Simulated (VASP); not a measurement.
Ni: relaxation of cell and atoms with r2SCAN

Ni:

```
Ni
1.0
    -1.39845    1.39845    1.39845
     1.39845   -1.39845    1.39845
     1.39845    1.39845   -1.39845
Ni
1
Cartesian
  0.0000 0.0000 0.0000
```

```json
{"Program": "VASP 6.6.1", "Task": "relaxation of cell and atoms", "Functional": "r2SCAN", "Potentials or basis": "VASP PAW PBE potentials, release 64 (Ni)", "Cutoff": "600 eV", "k mesh": "16 × 16 × 16", "Occupations": "fermi-dirac, width 0.1 eV", "Spin": "no spin polarisation", "Dipole correction": "no", "Further INCAR settings": "ALGO = Normal; EDIFF = 1e-07; IBRION = 2; EDIFFG = -0.01; NSW = 80; ISIF = 3"}
```

* Relaxed volume: 10.49 Å³/atom
* Relaxed cell: a = 2.388 Å, b = 2.388 Å, c = 2.388 Å, α = 109.47°, β = 109.47°, γ = 109.47°
* Space group after relaxing (to 0.05 Å): Im-3m (No. 229)
* Energy gained by relaxing: 12.7 meV/atom
* Ionic steps: 3
* Pressure after relaxing: 0.0 GPa
* Band gap on the k mesh: zero (band 5 reaches 9.92 eV, above the bottom of band 6 at 8.73 eV)

Step by step:
| step | energy change (eV) | largest force (eV/Å) | pressure (GPa) | volume (Å³) |
| --- | --- | --- | --- | --- |
| 1 | 0.0000 | 0.0000 | -8.50 | 10.94 |
| 2 | 0.0010 | 0.0000 | 10.49 | 10.05 |
| 3 | -0.0127 | 0.0000 | -0.04 | 10.49 |

Final structure:
```
CELL_PARAMETERS angstrom
-1.37883 1.37883 1.37883
1.37883 -1.37883 1.37883
1.37883 1.37883 -1.37883
ATOMIC_POSITIONS crystal
Ni 0.00000 0.00000 0.00000
```

Levels at points of the mesh, in eV from the Fermi level:
```csv
k point,band 3,band 4,band 5,band 6,band 7,band 8
"(0.00, 0.00, 0.00)",-2.02,-2.02,-0.69,-0.69,28.00,28.00
"(0.50, 0.00, 0.00)",-0.71,-0.52,0.28,0.44,7.31,20.36
"(0.50, 0.50, 0.50)",0.19,0.19,0.19,10.63,10.63,10.63
```

Wall time 4 min on 1 thread of AMD EPYC 7R43 64-Core Processor (Zen 3) (shared host), peak memory 0.11 GiB.

Caveat: the PAW data sets were made with another functional, which shifts forces and pressure a little; the run has no spin polarisation. Spin polarisation is off, so any magnetic state and its effect on volume and gap are missing.
